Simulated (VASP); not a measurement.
# HfO2 (P1) in VASP: a series of runs

Runs on HfO2. Level: PBE. Tasks: single point.

All numbers are computed with VASP 6.6.1; they aren't measurements. Logs are shortened: lines on timing, memory, paths and dates and some standing lists are left out, and cuts for length are marked.

### 1 The cell of the first run

The typed cell holds 12 atoms: a = 5.108 Å, b = 5.275 Å, c = 5.350 Å, α = 90.88°, β = 100.09°, γ = 89.03°.

### 2 Single point, PBE

File INCAR:

```
PREC     = Accurate       # precision mode
ENCUT    = 520            # plane-wave cutoff, eV
EDIFF    = 1E-6           # SCF threshold, eV
ISMEAR   = 0              # smearing method
SIGMA    = 0.05           # smearing width, eV
LREAL    = F              # projectors in reciprocal space
LASPH    = T              # aspherical terms in the spheres
NELM     = 80             # most SCF steps
ALGO     = Normal         # electronic algorithm
ISIF     = 2              # what is computed and relaxed
LWAVE    = F              # write WAVECAR
LCHARG   = F              # write CHGCAR
GGA      = PE             # functional
NBANDS   = 56             # bands
```

File KPOINTS:

```
Automatic mesh
0
Gamma
  4 4 4
```

File POSCAR:

```
HfO2
1.0
    5.1077806465      0.0435964916     -0.0389188060
    0.0439302901      5.2744993762     -0.0336333362
   -0.8965435902     -0.0414920747      5.2739945842
Hf O
4 8
Direct
    0.2743014405      0.0400048118      0.2057300518
    0.7219136690      0.5428802385      0.2903260977
    0.7217146713      0.9556637535      0.7903053907
    0.2733055807      0.4598500516      0.7113521753
    0.4484256046      0.7624404126      0.4787745360
    0.5540780936      0.2577476935      0.0238280659
    0.5536089327      0.2433489168      0.5226069667
    0.4479909565      0.7426552697      0.9757025915
    0.0707849633      0.3263263433      0.3511365823
    0.9334697301      0.8279264318      0.1508153520
    0.9364782303      0.6717764178      0.6522609337
    0.0639281273      0.1693796591      0.8471612566
```

Potentials or basis: VASP PAW PBE potentials, release 64 (Hf_pv, O).

On the command line:

```console
cat potpaw_PBE.64/Hf_pv/POTCAR potpaw_PBE.64/O/POTCAR > POTCAR
mpirun -np 1 vasp_std > vasp.out
```

OUTCAR:

```text
PREC = Accurate
   ENCUT = 520
   EDIFF = 1E-6
   ISMEAR = 0
   LREAL = F
   LASPH = T
   NELM = 80
   ISIF = 2
   GGA = PE

 ion  position               nearest neighbor table
   1  0.274  0.040  0.206-   9 2.04  10 2.06  12 2.14   5 2.15   6 2.21   8 2.24   7 2.28   3 3.30
                             2 3.43   4 3.47   3 3.47   4 3.47   2 3.50   3 3.56
   2  0.722  0.543  0.290-   9 2.08  10 2.09   6 2.14  11 2.16   5 2.17   8 2.25   7 2.29   4 3.31
                             3 3.42   1 3.43   3 3.47   1 3.50   4 3.52   4 3.54
   3  0.722  0.956  0.790-  11 2.05  12 2.07  10 2.15   7 2.16   8 2.19   5 2.22   6 2.26   1 3.30
                             2 3.42   4 3.46   1 3.47   2 3.47   4 3.48   1 3.56
   4  0.273  0.460  0.711-  11 2.02  12 2.09   8 2.14   9 2.14   7 2.19   6 2.27   5 2.32   2 3.31
                             3 3.46   1 3.47   1 3.47   3 3.48   2 3.52   2 3.54
   5  0.448  0.762  0.479-   1 2.15   2 2.17   3 2.22   4 2.32
   6  0.554  0.258  0.024-   2 2.14   1 2.21   3 2.26   4 2.27
   7  0.554  0.243  0.523-   3 2.16   4 2.19   1 2.28   2 2.29
   8  0.448  0.743  0.976-   4 2.14   3 2.19   1 2.24   2 2.25
   9  0.071  0.326  0.351-   1 2.04   2 2.08   4 2.14
  10  0.933  0.828  0.151-   1 2.06   2 2.09   3 2.15
  11  0.936  0.672  0.652-   4 2.02   3 2.05   2 2.16
  12  0.064  0.169  0.847-   3 2.07   4 2.09   1 2.14

  LATTYP: Found a triclinic cell.
 ALAT       =     5.1081149615
 B/A-ratio  =     1.3152936216
 C/A-ratio  =     1.0326293720
 COS(alpha) =     0.0005651182
 COS(beta)  =     0.0169106669
 COS(gamma) =     0.6208211804

  Lattice vectors:

 A1 = (  -5.1077806465,  -0.0435964916,   0.0389188060)
 A2 = (  -4.2112370563,  -0.0021044169,  -5.2350757782)
 A3 = (  -0.0439302901,  -5.2744993762,   0.0336333362)

Analysis of symmetry for initial positions (statically):
=====================================================================
 Subroutine PRICEL returns:
 Original cell was already a primitive cell.

 Routine SETGRP: Setting up the symmetry group for a
 triclinic supercell.

 Subroutine GETGRP returns: Found  1 space group operations
 (whereof  1 operations were pure point group operations)
 out of a pool of  2 trial point group operations.

The static configuration has the point symmetry C_1 .

Analysis of symmetry for dynamics (positions and initial velocities):
=====================================================================
 Subroutine PRICEL returns:
 Original cell was already a primitive cell.

 Routine SETGRP: Setting up the symmetry group for a
 triclinic supercell.

 Subroutine GETGRP returns: Found  1 space group operations
 (whereof  1 operations were pure point group operations)
 out of a pool of  2 trial point group operations.

The dynamic configuration has the point symmetry C_1 .

 Subroutine INISYM returns: Found  1 space group operations
 (whereof  1 operations are pure point group operations),
 and found     1 'primitive' translations

----------------------------------------------------------------------------------------

                                     Primitive cell

  volume of cell :     141.8867

  direct lattice vectors                    reciprocal lattice vectors
     5.107780647  0.043596492 -0.038918806     0.196045716 -0.001420389  0.033315278
     0.043930290  5.274499376 -0.033633336    -0.001609120  0.189612623  0.001218199
    -0.896543590 -0.041492075  5.273994584     0.001436434  0.001198717  0.189863214

  length of vectors
     5.108114962  5.274789545  5.349815967     0.198861379  0.189623364  0.189872432

  position of ions in fractional coordinates (direct lattice)
     0.274301440  0.040004812  0.205730052
     0.721913669  0.542880238  0.290326098
     0.721714671  0.955663753  0.790305391
     0.273305581  0.459850052  0.711352175
     0.448425605  0.762440413  0.478774536
     0.554078094  0.257747694  0.023828066
     0.553608933  0.243348917  0.522606967
     0.447990956  0.742655270  0.975702592
     0.070784963  0.326326343  0.351136582
     0.933469730  0.827926432  0.150815352
     0.936478230  0.671776418  0.652260934
     0.063928127  0.169379659  0.847161257

  ion indices of the primitive-cell ions
   primitive index   ion index
                 1           1
                 2           2
                 3           3
                 4           4
                 5           5
                 6           6
                 7           7
                 8           8
                 9           9
                10          10
                11          11
                12          12

----------------------------------------------------------------------------------------

 KPOINTS: Automatic mesh

Automatic generation of k-mesh.
 Grid dimensions read from file:
 generate k-points for:    4    4    4

 Generating k-lattice:

  Cartesian coordinates                     Fractional coordinates (reciprocal lattice)
     0.049011429 -0.000355097  0.008328819     0.250000000 -0.000000000  0.000000000
    -0.000402280  0.047403156  0.000304550    -0.000000000  0.250000000  0.000000000
     0.000359108  0.000299679  0.047465804     0.000000000  0.000000000  0.250000000

  Length of vectors
     0.049715345  0.047405841  0.047468108

  Shift w.r.t. Gamma in fractional coordinates (k-lattice)
     0.000000000  0.000000000  0.000000000

 Subroutine IBZKPT returns following result:
 ===========================================

 Found     36 irreducible k-points:

 Following reciprocal coordinates:
            Coordinates               Weight
  0.000000  0.000000  0.000000      1.000000
  0.250000  0.000000 -0.000000      2.000000
  0.500000  0.000000 -0.000000      1.000000
  0.000000  0.250000  0.000000      2.000000
  0.250000  0.250000  0.000000      2.000000
  0.500000  0.250000  0.000000      2.000000
[... 16 lines left out ...]
  0.000000 -0.250000  0.250000      2.000000
  0.250000 -0.250000  0.250000      2.000000
 [... further k-points ...]
   k-points           NKPTS =     36   k-points in BZ     NKDIM =     36   number of bands    NBANDS=     56
   number of dos      NEDOS =    301   number of ions     NIONS =     12
   total plane-waves  NPLWV =  64000
   dimension x,y,z NGX =    40 NGY =   40 NGZ =   40
   dimension x,y,z NGXF=    80 NGYF=   80 NGZF=   80
   ions per type =               4   8
   NGX,Y,Z   is equivalent  to a cutoff of  13.02, 12.61, 12.43 a.u.
   NGXF,Y,Z  is equivalent  to a cutoff of  26.04, 25.21, 24.86 a.u.
 SYSTEM =  unknown system
   PREC   = accura    normal or accurate (medium, high low for compatibility)
   ISTART =      0    job   : 0-new  1-cont  2-samecut
   ICHARG =      2    charge: 1-file 2-atom 10-const
   ISPIN  =      1    spin polarized calculation?
   LNONCOLLINEAR =      F non collinear calculations
   LSORBIT =      F    spin-orbit coupling
   LASPH  =      T    aspherical Exc in radial PAW
   ENCUT  =  520.0 eV  38.22 Ry    6.18 a.u.   9.50  9.81  9.95*2*pi/ulx,y,z
   NELM   =     80;   NELMIN=  2; NELMDL= -5     # of ELM steps
   EDIFF  = 0.1E-05   stopping-criterion for ELM
   LREAL  =      F    real-space projection
   EDIFFG = 0.1E-04   stopping-criterion for IOM
   NSW    =      0    number of steps for IOM
   IBRION =     -1    ionic relax: 0-MD 1-quasi-New 2-CG
   NFREE  =      0    steps in history (QN), initial steepest desc. (CG)
   ISIF   =      2    stress and relaxation
   ISYM   =      2    0-nonsym 1-usesym 2-fastsym
   POTIM  = 0.5000    time-step for ionic-motion
   TEBEG  =    0.0;   TEEND  =   0.0 temperature during run
   PSTRESS=    0.0 pullay stress
   NELECT =      88.0000    total number of electrons
   NUPDOWN=      -1.0000    fix difference up-down
   EMIN   =  10.00;   EMAX   =-10.00  energy-range for DOS
   EFERMI =   0.00;   METHOD = LEGACY
   ISMEAR =     0;   SIGMA  =   0.05  broadening in eV -4-tet -1-fermi 0-gaus
   EFERMI_NEDOS =   21; number of points for ismear=-14 and -15
   IALGO  =     38    algorithm
   IMIX   =      4    mixing-type and parameters
     AMIX     =   0.40;   BMIX     =  1.00
     AMIX_MAG =   1.60;   BMIX_MAG =  1.00
  volume/ion in A,a.u.               =      11.82        79.79
  Fermi-wavevector in a.u.,A,eV,Ry     =   1.396117  2.638278 26.519694  1.949142
  Thomas-Fermi vector in A             =   2.519502
   LORBIT       =      0    0 simple, 1 ext, 2 COOP (PROOUT), +10 PAW based schemes
   GGA     = PE    functional components
   LHFCALC =     F    Hartree Fock is set to
   AEXX    =    0.0000 exact exchange contribution
   IVDW    =     0    specifies the selected vdW correction
   LEPSILON=     F    determine dielectric tensor
   LRPA    =     F    only Hartree local field effects (RPA)
 non-spin polarized calculation
 Gauss-broadening in eV      SIGMA  =   0.05
  energy-cutoff  :      520.00
  volume of cell :      141.89
 maximum number of plane-waves:      3848
 NGX is ok and might be reduce to    40
   NGX = 19   NGY = 19   NGZ = 19

 number of electron      87.9999998 magnetization

 Free energy of the ion-electron system (eV)
  ---------------------------------------------------
  ext. energy  EPLUGINS =         0.00000000
  ---------------------------------------------------
  free energy    TOTEN  =      -121.95826485 eV

  energy without entropy =     -121.95826485  energy(sigma->0) =     -121.95826485

 E-fermi :   3.1969     XC(G=0): -11.2964

 val. band max:        2.9144842765   @ k =   0.0000   0.0000   0.0000
 cond. band min:       6.8860018039   @ k =   0.5000   0.0000  -0.0000
 fundamental gap:      3.9715175274
 Fermi energy:         3.1969451999

 k-point     1 :       0.0000    0.0000    0.0000
  band No.  band energies     occupation
      1     -26.7498      2.00000
      2     -26.6880      2.00000
      3     -26.6625      2.00000
      4     -26.5107      2.00000
      5     -26.4448      2.00000
      6     -26.4163      2.00000
[... 1405 lines left out ...]
     55      10.1510      0.00000
     56      10.4073      0.00000

 [... further k-points ...]

------------------------ aborting loop because EDIFF is reached ----------------------------------------

  FORCE on cell =-STRESS in cart. coord.  units (eV):
  Direction    XX          YY          ZZ          XY          YZ          ZX
  --------------------------------------------------------------------------------------
  -------------------------------------------------------------------------------------
  Total       -0.3656847     -5.3504836     -2.1257816     -2.1901206      1.3177461      1.1673576
  in kB       -4.1292923    -60.4173735    -24.0042112    -24.7307237     14.8799185     13.1817397
  external PRESSURE =     -29.5169590 kB  Pullay stress =       0.0000000 kB

 VOLUME and BASIS-vectors are now :
 -----------------------------------------------------------------------------
  energy-cutoff  :      520.00
  volume of cell :      141.89
      direct lattice vectors                 reciprocal lattice vectors
     5.107780647  0.043596492 -0.038918806     0.196045716 -0.001420389  0.033315278
     0.043930290  5.274499376 -0.033633336    -0.001609120  0.189612623  0.001218199
    -0.896543590 -0.041492075  5.273994584     0.001436434  0.001198717  0.189863214

 POSITION                                       TOTAL-FORCE (eV/Angst)
 -----------------------------------------------------------------------------------
      1.21838      0.21443      1.07300         0.090104      0.386351      0.078507
      3.45094      2.88285      1.48482         0.235392     -0.101634      0.079394
      3.01980      5.03932      4.10784         0.043606      0.433071      0.084108
      0.77843      2.40788      3.72556         0.332446     -0.892738     -0.122960
      1.89471      4.02118      2.48196         0.062454     -0.280744     -0.083896
      2.82007      1.38266      0.09544        -0.282071     -0.007235      0.003415
      2.36986      1.28600      2.72650         0.017426      0.069325      0.039890
      1.44610      3.89618      5.10344         0.116808     -0.001586      0.116414
      0.06108      1.70972      1.83816        -0.391563      0.352575     -0.123143
      4.66912      4.40134      0.73122        -0.153284     -0.177229      0.088129
      4.22806      3.55705      3.38098        -0.336161      0.063039     -0.180811
     -0.42555      0.86103      4.45974         0.264843      0.156803      0.020953
 -----------------------------------------------------------------------------------
    total drift:                               -0.000254      0.000193      0.000313

  FREE ENERGIE OF THE ION-ELECTRON SYSTEM (eV)
  ---------------------------------------------------
  free  energy   TOTEN  =      -121.9582648493 eV

  energy  without entropy=     -121.9582648493  energy(sigma->0) =     -121.95826485
```

Wall time 4 min (1 thread of Intel Xeon Platinum 8259CL at 2.50GHz (Skylake/Cascade Lake), shared host); peak memory 0.37 GiB.

What came out:

- Free energy: -121.9583 eV
- Pressure: -3.0 GPa
- Largest force: 0.961 eV/Å
- Band gap on the k mesh: 3.97 eV (least direct gap 4.08 eV)

Forces in eV/Å, atoms in the order of the input:
```
Hf   0.090  0.386  0.079
Hf   0.235 -0.102  0.079
Hf   0.044  0.433  0.084
Hf   0.332 -0.893 -0.123
O    0.062 -0.281 -0.084
O   -0.282 -0.007  0.003
O    0.017  0.069  0.040
O    0.117 -0.002  0.116
O   -0.392  0.353 -0.123
O   -0.153 -0.177  0.088
O   -0.336  0.063 -0.181
O    0.265  0.157  0.021
```

Caveat: the stress differs along the axes, from -6 to -0 GPa; spin-orbit coupling is left out, which moves the levels of the heavy elements.

[end of part 1 of 2]
